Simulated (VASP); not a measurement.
Here is a VASP 6.6.1 calculation.

File INCAR:

```
  ALGO = Normal
  DIPOL = 0.5 0.5 0.500
  EDIFF = 1E-7
  EDIFFG = -0.005
  ENCUT = 600
  GGA = PE
  IBRION = 2
  IDIPOL = 3
  ISIF = 3
  ISMEAR = -1
  LASPH = True
  LCHARG = False
  LDIPOL = True
  LREAL = False
  LWAVE = False
  NELM = 100
  NSW = 80
  PREC = Accurate
  SIGMA = 0.02
```

KPOINTS

```
k-points
0
Gamma
  12 12 1
```

File POSCAR:

```
PbSeS
1.0
    3.4840157650      0.0000000000      0.0000000000
   -1.7420078825      3.0172461597      0.0000000000
    0.0000000000      0.0000000000     18.0000000000
Pb S Se
1 1 1
Direct
    0.3333333333      0.6666666667      0.5000000000
    0.6666666667      0.3333333333      0.5944921161
    0.6666666667      0.3333333333      0.4055078839
```

Potentials or basis: VASP PAW PBE potentials, release 64 (Pb_d, S, Se).

Run with:

```bash
$ cat potpaw_PBE.64/Pb_d/POTCAR potpaw_PBE.64/S/POTCAR potpaw_PBE.64/Se/POTCAR > POTCAR
$ mpirun -np 1 vasp_std > vasp.out
```

Problem. What does it give for the band gap on the k mesh?

Solution. Zero (bands 13 and 14 overlap by 0.46 eV).

Problem. Estimate the space group after relaxing (to 0.1 Å).

Solution. P3m1 (No. 156).

Forces on the atoms (eV/Å):
```
Pb   0.000  0.000 -0.001
S    0.000  0.000  0.003
Se   0.000  0.000 -0.002
```

Caveat: spin-orbit coupling is left out, which moves the levels of the heavy elements.

Run time: the PBE cell relaxation behind this (3 atoms in its input) took 15 min on one MPI rank of Intel Xeon Platinum 8488C (Sapphire Rapids). The host was shared with other jobs, which can slow a run.
